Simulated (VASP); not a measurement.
# GaAs (P1) in VASP: single point with PBE

Aim: the single point of GaAs with PBE.

All numbers are computed with VASP 6.6.1; they aren't measurements. Logs are shortened: lines on timing, memory, paths and dates and some standing lists are left out, and cuts for length are marked.

**1. The cell of the first run**

The typed cell holds 2 atoms: a = 4.066 Å, b = 4.066 Å, c = 4.066 Å, α = 60.00°, β = 60.00°, γ = 60.00°.

**2. Single point, PBE**

File INCAR:

```
PREC = Accurate
ENCUT = 500
EDIFF = 1E-6
ISMEAR = 0
SIGMA = 0.1
LREAL = F
LASPH = T
NELM = 120
ALGO = Normal
ISIF = 2
LWAVE = F
LCHARG = T
GGA = PE
LELF = T
LVHAR = T
NBANDS = 16
GGA_COMPAT = F
```

File KPOINTS:

```
regular mesh
0
Gamma
  2 1 1
```

File POSCAR:

```
GaAs
1.0
    0.0000000000      2.8750910496      2.8750910496
    2.8750910496      0.0000000000      2.8750910496
    2.8750910496      2.8750910496      0.0000000000
Ga As
1 1
Direct
   -0.0990932717      0.0764739940      0.0410325367
    0.1711444240      0.2676368322      0.2987345417
```

Potentials or basis: VASP PAW PBE potentials, release 64 (Ga_d, As).

The run is started by

```console
> cat potpaw_PBE.64/Ga_d/POTCAR potpaw_PBE.64/As/POTCAR > POTCAR
> mpirun -np 1 vasp_std > vasp.out
```

OUTCAR:

```text
PREC = Accurate
   ENCUT = 500
   EDIFF = 1E-6
   ISMEAR = 0
   LREAL = F
   LASPH = T
   NELM = 120
   ISIF = 2
   GGA = PE

 ion  position               nearest neighbor table
   1  0.901  0.076  0.041-   2 2.39   2 2.43   2 2.47   2 2.69
   2  0.171  0.268  0.299-   1 2.39   1 2.43   1 2.47   1 2.69

  LATTYP: Found a face centered cubic cell.
 ALAT       =     5.7501820992

  Lattice vectors:

 A1 = (   0.0000000000,   2.8750910496,   2.8750910496)
 A2 = (   2.8750910496,   0.0000000000,   2.8750910496)
 A3 = (   2.8750910496,   2.8750910496,   0.0000000000)

Analysis of symmetry for initial positions (statically):
=====================================================================
 Subroutine PRICEL returns:
 Original cell was already a primitive cell.

 Routine SETGRP: Setting up the symmetry group for a
 face centered cubic supercell.

 Subroutine GETGRP returns: Found  1 space group operations
 (whereof  1 operations were pure point group operations)
 out of a pool of 48 trial point group operations.

The static configuration has the point symmetry C_1 .

Analysis of symmetry for dynamics (positions and initial velocities):
=====================================================================
 Subroutine PRICEL returns:
 Original cell was already a primitive cell.

 Routine SETGRP: Setting up the symmetry group for a
 face centered cubic supercell.

 Subroutine GETGRP returns: Found  1 space group operations
 (whereof  1 operations were pure point group operations)
 out of a pool of 48 trial point group operations.

The dynamic configuration has the point symmetry C_1 .

 Subroutine INISYM returns: Found  1 space group operations
 (whereof  1 operations are pure point group operations),
 and found     1 'primitive' translations

----------------------------------------------------------------------------------------

                                     Primitive cell

  volume of cell :      47.5319

  direct lattice vectors                    reciprocal lattice vectors
     0.000000000  2.875091050  2.875091050    -0.173907536  0.173907536  0.173907536
     2.875091050  0.000000000  2.875091050     0.173907536 -0.173907536  0.173907536
     2.875091050  2.875091050  0.000000000     0.173907536  0.173907536 -0.173907536

  length of vectors
     4.065992755  4.065992755  4.065992755     0.301216688  0.301216688  0.301216688

  position of ions in fractional coordinates (direct lattice)
     0.900906728  0.076473994  0.041032537
     0.171144424  0.267636832  0.298734542

  ion indices of the primitive-cell ions
   primitive index   ion index
                 1           1
                 2           2

----------------------------------------------------------------------------------------

 KPOINTS: regular mesh

Automatic generation of k-mesh.
 Grid dimensions read from file:
 generate k-points for:    2    1    1

 Generating k-lattice:

  Cartesian coordinates                     Fractional coordinates (reciprocal lattice)
    -0.086953768  0.086953768  0.086953768     0.500000000  0.000000000  0.000000000
     0.173907536 -0.173907536  0.173907536     0.000000000  1.000000000  0.000000000
     0.173907536  0.173907536 -0.173907536     0.000000000  0.000000000  1.000000000

  Length of vectors
     0.150608344  0.301216688  0.301216688

  Shift w.r.t. Gamma in fractional coordinates (k-lattice)
     0.000000000  0.000000000  0.000000000

 -----------------------------------------------------------------------------
|                                                                             |
|           W    W    AA    RRRRR   N    N  II  N    N   GGGG   !!!           |
|           W    W   A  A   R    R  NN   N  II  NN   N  G    G  !!!           |
|           W    W  A    A  R    R  N N  N  II  N N  N  G       !!!           |
|           W WW W  AAAAAA  RRRRR   N  N N  II  N  N N  G  GGG   !            |
|           WW  WW  A    A  R   R   N   NN  II  N   NN  G    G                |
|           W    W  A    A  R    R  N    N  II  N    N   GGGG   !!!           |
|                                                                             |
|     Your reciprocal lattice and k-lattice belong to different lattice       |
|     classes:                                                                |
|                                                                             |
|        The reciprocal lattice is body-centered cubic,                       |
|        whereas your k-lattice is rhombohedral (trigonal).                   |
|                                                                             |
|     Results are often still useful ...                                      |
|                                                                             |
 -----------------------------------------------------------------------------

 WARNING: IBZKPT: internal override: KBLOWUP is changed to .FALSE.
      ... skipping the blow-up phase ...

 Subroutine IBZKPT returns following result:
 ===========================================

 Found      2 irreducible k-points:

 Following reciprocal coordinates:
            Coordinates               Weight
  0.000000  0.000000  0.000000      1.000000
  0.500000  0.000000  0.000000      1.000000
   k-points           NKPTS =      2   k-points in BZ     NKDIM =      2   number of bands    NBANDS=     16
   number of dos      NEDOS =    301   number of ions     NIONS =      2
   total plane-waves  NPLWV =  27000
   dimension x,y,z NGX =    30 NGY =   30 NGZ =   30
   dimension x,y,z NGXF=    60 NGYF=   60 NGZF=   60
   ions per type =               1   1
   NGX,Y,Z   is equivalent  to a cutoff of  12.27, 12.27, 12.27 a.u.
   NGXF,Y,Z  is equivalent  to a cutoff of  24.53, 24.53, 24.53 a.u.
 SYSTEM =  unknown system
   PREC   = accura    normal or accurate (medium, high low for compatibility)
   ISTART =      0    job   : 0-new  1-cont  2-samecut
   ICHARG =      2    charge: 1-file 2-atom 10-const
   ISPIN  =      1    spin polarized calculation?
   LNONCOLLINEAR =      F non collinear calculations
   LSORBIT =      F    spin-orbit coupling
   LASPH  =      T    aspherical Exc in radial PAW
   ENCUT  =  500.0 eV  36.75 Ry    6.06 a.u.   7.41  7.41  7.41*2*pi/ulx,y,z
   NELM   =    120;   NELMIN=  2; NELMDL= -5     # of ELM steps
   EDIFF  = 0.1E-05   stopping-criterion for ELM
   LREAL  =      F    real-space projection
   EDIFFG = 0.1E-04   stopping-criterion for IOM
   NSW    =      0    number of steps for IOM
   IBRION =     -1    ionic relax: 0-MD 1-quasi-New 2-CG
   NFREE  =      0    steps in history (QN), initial steepest desc. (CG)
   ISIF   =      2    stress and relaxation
   ISYM   =      2    0-nonsym 1-usesym 2-fastsym
   POTIM  = 0.5000    time-step for ionic-motion
   TEBEG  =    0.0;   TEEND  =   0.0 temperature during run
   PSTRESS=    0.0 pullay stress
   NELECT =      18.0000    total number of electrons
   NUPDOWN=      -1.0000    fix difference up-down
   EMIN   =  10.00;   EMAX   =-10.00  energy-range for DOS
   EFERMI =   0.00;   METHOD = LEGACY
   ISMEAR =     0;   SIGMA  =   0.10  broadening in eV -4-tet -1-fermi 0-gaus
   EFERMI_NEDOS =   21; number of points for ismear=-14 and -15
   IALGO  =     38    algorithm
   IMIX   =      4    mixing-type and parameters
     AMIX     =   0.40;   BMIX     =  1.00
     AMIX_MAG =   1.60;   BMIX_MAG =  1.00
  volume/ion in A,a.u.               =      23.77       160.38
  Fermi-wavevector in a.u.,A,eV,Ry     =   1.184415  2.238221 19.086796  1.402840
  Thomas-Fermi vector in A             =   2.320630
   LORBIT       =      0    0 simple, 1 ext, 2 COOP (PROOUT), +10 PAW based schemes
   GGA     = PE    functional components
   LHFCALC =     F    Hartree Fock is set to
   AEXX    =    0.0000 exact exchange contribution
   IVDW    =     0    specifies the selected vdW correction
   LEPSILON=     F    determine dielectric tensor
   LRPA    =     F    only Hartree local field effects (RPA)
 non-spin polarized calculation
 Gauss-broadening in eV      SIGMA  =   0.10
  energy-cutoff  :      500.00
  volume of cell :       47.53
 maximum number of plane-waves:      1243
 NGX is ok and might be reduce to    30
   NGX = 15   NGY = 15   NGZ = 15

 number of electron      18.0000000 magnetization

 Free energy of the ion-electron system (eV)
  ---------------------------------------------------
  ext. energy  EPLUGINS =         0.00000000
  ---------------------------------------------------
  free energy    TOTEN  =         0.98754913 eV

  energy without entropy =        1.00905988  energy(sigma->0) =        0.99830451

 E-fermi :   4.2712     XC(G=0):  -9.0869

 val. band max:        4.1664246869   @ k =   0.0000   0.0000   0.0000
 cond. band min:       4.3713286498   @ k =   0.0000   0.0000   0.0000
 fundamental gap:      0.2049039629
 Fermi energy:         4.2712002766

 k-point     1 :       0.0000    0.0000    0.0000
  band No.  band energies     occupation
      1     -10.9026      2.00000
      2     -10.8518      2.00000
      3     -10.7649      2.00000
      4     -10.6982      2.00000
      5     -10.6795      2.00000
      6      -8.2637      2.00000
      7       3.8622      2.00000
      8       4.1044      1.98164
      9       4.1664      1.86159
     10       4.3713      0.15677
     11       7.1086      0.00000
     12       7.6492      0.00000
     13       7.8957      0.00000
     14      10.9883      0.00000
     15      13.8124      0.00000
     16      13.8494      0.00000

 k-point     2 :       0.5000    0.0000    0.0000
  band No.  band energies     occupation
      1     -10.9032      2.00000
      2     -10.8515      2.00000
      3     -10.7743      2.00000
      4     -10.7099      2.00000
      5     -10.6629      2.00000
      6      -6.5348      2.00000
      7      -2.5709      2.00000
      8       2.7614      2.00000
      9       3.2246      2.00000
     10       4.7721      0.00000
     11       7.8442      0.00000
     12       9.0358      0.00000
     13      11.2212      0.00000
     14      13.9746      0.00000
     15      15.0952      0.00000
     16      15.6908      0.00000

------------------------ aborting loop because EDIFF is reached ----------------------------------------

  FORCE on cell =-STRESS in cart. coord.  units (eV):
  Direction    XX          YY          ZZ          XY          YZ          ZX
  --------------------------------------------------------------------------------------
  -------------------------------------------------------------------------------------
  Total       14.1675293     13.4865334     13.4475394      4.4340983     -0.8312722      2.2769546
  in kB      477.5511516    454.5965237    453.2821373    149.4621056    -28.0200597     76.7503126
  external PRESSURE =     461.8099375 kB  Pullay stress =       0.0000000 kB

 VOLUME and BASIS-vectors are now :
 -----------------------------------------------------------------------------
  energy-cutoff  :      500.00
  volume of cell :       47.53
      direct lattice vectors                 reciprocal lattice vectors
     0.000000000  2.875091050  2.875091050    -0.173907536  0.173907536  0.173907536
     2.875091050  0.000000000  2.875091050     0.173907536 -0.173907536  0.173907536
     2.875091050  2.875091050  0.000000000     0.173907536  0.173907536 -0.173907536

 POSITION                                       TOTAL-FORCE (eV/Angst)
 -----------------------------------------------------------------------------------
      0.33784      2.70816      2.81006         1.642381     -2.069994     -0.180292
      1.62837      1.35094      1.26154        -1.642381      2.069994      0.180292
 -----------------------------------------------------------------------------------
    total drift:                               -0.000046      0.000281      0.000008

  FREE ENERGIE OF THE ION-ELECTRON SYSTEM (eV)
  ---------------------------------------------------
  free  energy   TOTEN  =         0.9875491330 eV

  energy  without entropy=        1.0090598832  energy(sigma->0) =        0.99830451
```

Wall time 4 s (1 thread of AMD EPYC 9R45 (Zen 5), shared host); peak memory 0.13 GiB.

Results:

```
Free energy            : 0.9875 eV
Pressure               : 46.2 GPa
Largest force          : 2.649 eV/Å
Band gap on the k mesh : 0.20 eV, direct
```

Forces in eV/Å, atoms in the order of the input:
```
Ga   1.642 -2.070 -0.180
As  -1.642  2.070  0.180
```

Stress tensor (GPa, compression positive):
```
47.76 14.95  7.68
14.95 45.46 -2.80
 7.68 -2.80 45.33
```

Caveat: the k points lie up to 1.89 Å⁻¹ apart; forces of over 1 eV/Å act on the atoms, so gaps and moduli don't describe the material at rest. A k mesh can miss the band edges.
